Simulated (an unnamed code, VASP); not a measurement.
## C12N: VASP beside the unnamed code

The input INCAR:

```
PREC     = Accurate       # precision mode
ENCUT    = 520            # plane-wave cutoff, eV
EDIFF    = 1E-6           # SCF threshold, eV
ISMEAR   = 0              # smearing method
SIGMA    = 0.05           # smearing width, eV
LREAL    = Auto         
LASPH    = T              # aspherical terms in the spheres
NELM     = 60             # most SCF steps
ALGO     = Normal         # electronic algorithm
ISIF     = 2              # what is computed and relaxed
LWAVE    = F              # write WAVECAR
LCHARG   = F              # write CHGCAR
LDIPOL   = T            
IDIPOL   = 3            
DIPOL    = 0.5 0.5 0.290
GGA      = PE             # functional
NBANDS   = 72             # bands
```

The input KPOINTS:

```
Automatic mesh
0
Gamma
  5 5 1
```

Contents of POSCAR:

```
C12N
1.0
    5.0509324483      0.0000000000      0.0000000000
    0.0000000000      5.0509324483      0.0000000000
    0.0000000000      0.0000000000     22.3754933530
C N
24 2
Direct
    0.0000000000      0.2500000000      0.1787670080
    0.0000000000      0.7500000000      0.1787670080
    0.5000000000      0.2500000000      0.1787670080
    0.5000000000      0.7500000000      0.1787670080
    0.0000000000      0.0000000000      0.2186716990
    0.0000000000      0.5000000000      0.2186716990
    0.5000000000      0.0000000000      0.2186716990
    0.5000000000      0.5000000000      0.2186716990
    0.2500000000      0.0000000000      0.2585763899
    0.2500000000      0.5000000000      0.2585763899
    0.7500000000      0.0000000000      0.2585763899
    0.7500000000      0.5000000000      0.2585763899
    0.2500000000      0.2500000000      0.2976014419
    0.2500000000      0.7500000000      0.2976014419
    0.7500000000      0.2500000000      0.2976014419
    0.7500000000      0.7500000000      0.2976014419
    0.0000000000      0.2500000000      0.3394883053
    0.0000000000      0.7500000000      0.3394883053
    0.5000000000      0.2500000000      0.3394883053
    0.5000000000      0.7500000000      0.3394883053
    0.0000000000      0.0000000000      0.3743154719
    0.0000000000      0.5000000000      0.3743154719
    0.5000000000      0.0000000000      0.3743154719
    0.5000000000      0.5000000000      0.3743154719
    0.4942056465      0.3750000000      0.4386715948
    1.0057943535      0.3750000000      0.4386715948
```

Input for the unnamed code:

```yaml
crystal:
  lattice:
    - [5.0509324483, 0.0, 0.0]
    - [0.0, 5.0509324483, 0.0]
    - [0.0, 0.0, 22.375493353]
  atoms:
    - { symbol: C, position: [0.0, 0.25, 0.178767008] }
    - { symbol: C, position: [0.0, 0.75, 0.178767008] }
    - { symbol: C, position: [0.5, 0.25, 0.178767008] }
    - { symbol: C, position: [0.5, 0.75, 0.178767008] }
    - { symbol: C, position: [0.0, 0.0, 0.218671699] }
    - { symbol: C, position: [0.0, 0.5, 0.218671699] }
    - { symbol: C, position: [0.5, 0.0, 0.218671699] }
    - { symbol: C, position: [0.5, 0.5, 0.218671699] }
    - { symbol: C, position: [0.25, 0.0, 0.2585763899] }
    - { symbol: C, position: [0.25, 0.5, 0.2585763899] }
    - { symbol: C, position: [0.75, 0.0, 0.2585763899] }
    - { symbol: C, position: [0.75, 0.5, 0.2585763899] }
    - { symbol: C, position: [0.25, 0.25, 0.2976014419] }
    - { symbol: C, position: [0.25, 0.75, 0.2976014419] }
    - { symbol: C, position: [0.75, 0.25, 0.2976014419] }
    - { symbol: C, position: [0.75, 0.75, 0.2976014419] }
    - { symbol: C, position: [0.0, 0.25, 0.3394883053] }
    - { symbol: C, position: [0.0, 0.75, 0.3394883053] }
    - { symbol: C, position: [0.5, 0.25, 0.3394883053] }
    - { symbol: C, position: [0.5, 0.75, 0.3394883053] }
    - { symbol: C, position: [0.0, 0.0, 0.3743154719] }
    - { symbol: C, position: [0.0, 0.5, 0.3743154719] }
    - { symbol: C, position: [0.5, 0.0, 0.3743154719] }
    - { symbol: C, position: [0.5, 0.5, 0.3743154719] }
    - { symbol: "N", position: [0.4942056465, 0.375, 0.4386715948] }
    - { symbol: "N", position: [1.0057943535, 0.375, 0.4386715948] }
basis:
  ecutwfc: 420
kpoints:
  mp_grid: { grid: [5, 5, 1] }
hamiltonian:
  xc: pbe
  pseudopotentials: { kind: paw, paw: { folder: soft_1 } }
scf:
  occupations: { method: gaussian, width: 0.05 }
output:
  forces: true
  eigenvalues: true
efield:
  axis: 3
  dipole_correction: true
  ramp_width: 0.04
```

Alike in both runs: task single point; functional PBE; k mesh 5 × 5 × 1; occupations gaussian, width 0.05 eV; no spin polarisation.

|  | VASP | unnamed code |
| --- | --- | --- |
| version | VASP 6.6.1 | unnamed code |
| potentials or method | VASP PAW PBE potentials, release 64 (C, N) | scalar-relativistic, plane waves, PAW |
| plane-wave cutoff (eV) | 520 | 420 |
| valence electrons in the cell | 106 | 106 |

The unnamed code gave:

* gap on the k mesh at the Fermi level (eV): none
* rms of the force components (eV/Å): 1.472

Question: Which values does VASP return?

Answer: gap on the k mesh at the Fermi level (eV): none; rms of the force components (eV/Å): 1.465.

Atom by atom the forces differ by 0.013 eV/Å (rms over components). A gap of «none» marks a metal or a gap that the smearing closes. With one functional, cell and mesh, what is left measures potentials, basis and numerics.

Time and hardware:

|  | VASP | unnamed code |
| --- | --- | --- |
| wall time | not given | 50 s |
| run on | 1 core | 2 threads |
| processor | Intel Xeon 6975P-C (Granite Rapids) | Arm Neoverse N1 |
| launch command | `mpirun -np 1 vasp_std > vasp.out` | `dft run input.yaml --threads 2 --pin off --max-ram 6144MiB --backend cpu --events-out ev --progress --plain --runs-dir out` |

Each time is that of a single run on a shared host, so it is rough. A time includes anything else that the run computed. The unnamed code was a development build. These times show the scale of the cost.
